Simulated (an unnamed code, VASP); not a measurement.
**Two plane-wave programs on TiO**

```
Ti O
1.0
     2.85147   -0.01867    0.02528
    -1.44190    2.50072   -0.01402
     0.04936   -0.00310    5.63667
Ti O
2 2
Direct
  0.36304 0.67074 0.25687
  0.68647 0.33455 0.72170
  0.01988 0.06817 0.99151
  0.05800 0.02437 0.49667
```

Change from the starting cell: kmesh displaced: [6, 6, 4] Gamma-centred.

Alike in both runs: task single point; functional r2SCAN; k mesh 6 × 6 × 4; occupations gaussian, width 0.1 eV; no spin polarisation.

```csv
,VASP,unnamed code
version,VASP 6.6.1,unnamed code
potentials or method,"VASP PAW PBE potentials, release 64 (Ti_sv, O), cutoff 520 eV","scalar-relativistic, plane waves, PAW"
valence electrons in the cell,36,36
```

The unnamed code gave:

* gap on the k mesh at the Fermi level (eV): 0.11
* least direct gap on the mesh (eV): 0.40
* pressure (GPa): -5.6
* traceless stress, the component that is largest in VASP (GPa): 2.07
* rms of the force components (eV/Å): 1.170

What did VASP give for the same quantities?

gap on the k mesh at the Fermi level (eV): 0.11; least direct gap on the mesh (eV): 0.40; pressure (GPa): -4.0; traceless stress, the component that is largest in VASP (GPa): 1.94; rms of the force components (eV/Å): 1.189.

VASP's potentials were made for PBE, not for r2SCAN. Atom by atom the forces differ by 0.019 eV/Å (rms over components).

The k mesh is coarse, so the values compare programs but aren't converged.

How long it took:

|  | VASP | unnamed code |
| --- | --- | --- |
| wall time | not given | 18 s |
| run on | 1 core | 1 thread |
| processor | Intel Xeon 6975P-C (Granite Rapids) | Arm Neoverse V2 |
| launch command | `mpirun -np 1 vasp_std > vasp.out` | `dft run input.yaml --threads 1 --pin off --max-ram 2560MiB --backend cpu --events-out ev --progress --plain --runs-dir out` |

Each time is that of a single run on a shared host, so it is rough. A time includes anything else that the run computed. The unnamed code was a development build.
